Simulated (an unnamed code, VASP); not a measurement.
## Two plane-wave programs on OsBrCl

```
Os Cl Br
1.0
     3.71603    0.00000    0.00000
    -1.85802    3.21818    0.00000
     0.00000    0.00000   29.90623
Os Cl Br
1 1 1
Direct
  0.00000 0.00000 0.30167
  0.33333 0.66667 0.34185
  0.66667 0.33333 0.25930
```

Alike in both runs: task single point; functional HSE06; k mesh 6 × 6 × 1; no spin polarisation.

|  | VASP | unnamed code |
| --- | --- | --- |
| version | VASP 6.6.1 | unnamed code |
| potentials or method | VASP PAW PBE potentials, release 64 (Os, Cl, Br) | plane waves, PAW |
| plane-wave cutoff (eV) | 520 | 420 |
| occupations | gaussian, width 0.01 eV | fixed |
| valence electrons in the cell | 22 | 30 |

```csv
,VASP,unnamed code,unnamed code less VASP
gap on the k mesh at the Fermi level (eV),2.95,2.95,+0.003
rms of the force components (eV/Å),0.057,0.069,+0.0129
```

Atom by atom the forces differ by 0.037 eV/Å (rms over components). VASP's potentials hold 22 valence electrons a cell and the unnamed code's 30, so a difference there can come from the potentials and not from the codes. The unnamed code's warnings: stress exchange threshold loose, stress scf threshold loose.

Neither program's run includes spin-orbit coupling.

Run times:

|  | VASP | unnamed code |
| --- | --- | --- |
| wall time | not given | 5.5 min |
| run on | 1 core | 4 threads |
| processor | Intel Xeon 8259CL | Arm Neoverse N1 |
| launch command | `mpirun -np 1 vasp_std > vasp.out` | `dft run input.yaml --threads 4 --pin off --max-ram 5529MiB --backend cpu --events-out ev --progress --plain --runs-dir out` |

Each run was timed once on a host shared with other jobs, which can slow it. A run may also have computed things that aren't shown. The unnamed code was a development build.
